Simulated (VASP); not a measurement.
A run of VASP 6.6.1 is set up as follows.

Contents of INCAR:

```
  AGGAC = 1.0
  AGGAX = 1.0
  ALDAC = 0.0
  ALDAX = 1.0
  ALGO = Normal
  EDIFF = 1E-7
  ENCUT = 520
  GGA = B5
  ISIF = 2
  ISMEAR = -1
  LASPH = True
  LCHARG = False
  LREAL = False
  LWAVE = False
  NBANDS = 12
  NELM = 60
  PREC = Accurate
  SIGMA = 0.01
```

The input KPOINTS:

```
k-points
0
Gamma
  1 1 1
```

File POSCAR:

```
N
1.0
   12.0000000000      0.0000000000      0.0000000000
    0.0000000000     12.3000000000      0.0000000000
    0.0000000000      0.0000000000     12.6000000000
N
2
Direct
    0.5000000000      0.5000000000      0.4563265462
    0.5000000000      0.5000000000      0.5436734538
```

Potentials or basis: VASP PAW PBE potentials, release 64 (N).

The run is started by

```bash
$ cat potpaw_PBE.64/N/POTCAR > POTCAR
$ mpirun -np 1 vasp_gam > vasp.out
```

Q: Predict the largest force.

A: 1.625 eV/Å.

Q: What does it give for the gap between the frontier levels?

A: 8.27 eV.

Forces in eV/Å, atoms in the order of the input:
```
N    0.000  0.000 -1.625
N    0.000  0.000  1.625
```

Caveat: the standard files for N, O and F lose accuracy on very short bonds; the PAW data sets were made with another functional, which shifts forces and pressure a little.

Timing: the BLYP single point behind this (2 atoms in its input) took 9.6 min of wall time on one MPI rank of Intel Xeon 6975P-C. The host was shared, so the time is rough.
